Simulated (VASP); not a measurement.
Here is a VASP 6.6.1 calculation.

Contents of INCAR:

```
  ALGO = Normal
  EDIFF = 1E-6
  ENCUT = 500
  GGA = PE
  GGA_COMPAT = False
  ISIF = 2
  ISMEAR = 0
  LASPH = True
  LCHARG = False
  LREAL = False
  LWAVE = False
  NBANDS = 16
  NELM = 120
  PREC = Accurate
  SIGMA = 0.01
```

KPOINTS

```
k-points
0
Gamma
  8 8 8
```

The input POSCAR:

```
GaAs
1.0
    0.0000000000      2.8324871021      2.8324871021
    2.8324871021      0.0000000000      2.8324871021
    2.8324871021      2.8324871021      0.0000000000
Ga As
1 1
Direct
    0.0000000000      0.0000000000      0.0000000000
    0.7499999995      0.7499999995      0.7499999995
```

Potentials or basis: VASP PAW PBE potentials, release 64 (Ga_d, As).

Launch:

```bash
$ cat potpaw_PBE.64/Ga_d/POTCAR potpaw_PBE.64/As/POTCAR > POTCAR
$ mpirun -np 1 vasp_std > vasp.out
```

Problem. Estimate the band gap on the k mesh.

Solution. 0.47 eV.

Problem. What does it give for the pressure?

Solution. 3.0 GPa.

Caveat: semilocal functionals underestimate gaps, and a narrow one can read as zero.

Run time: the PBE single point behind this (2 atoms in its input) took 39 s of wall time on one MPI rank of Intel Xeon (Emerald Rapids). The host was shared with other jobs.
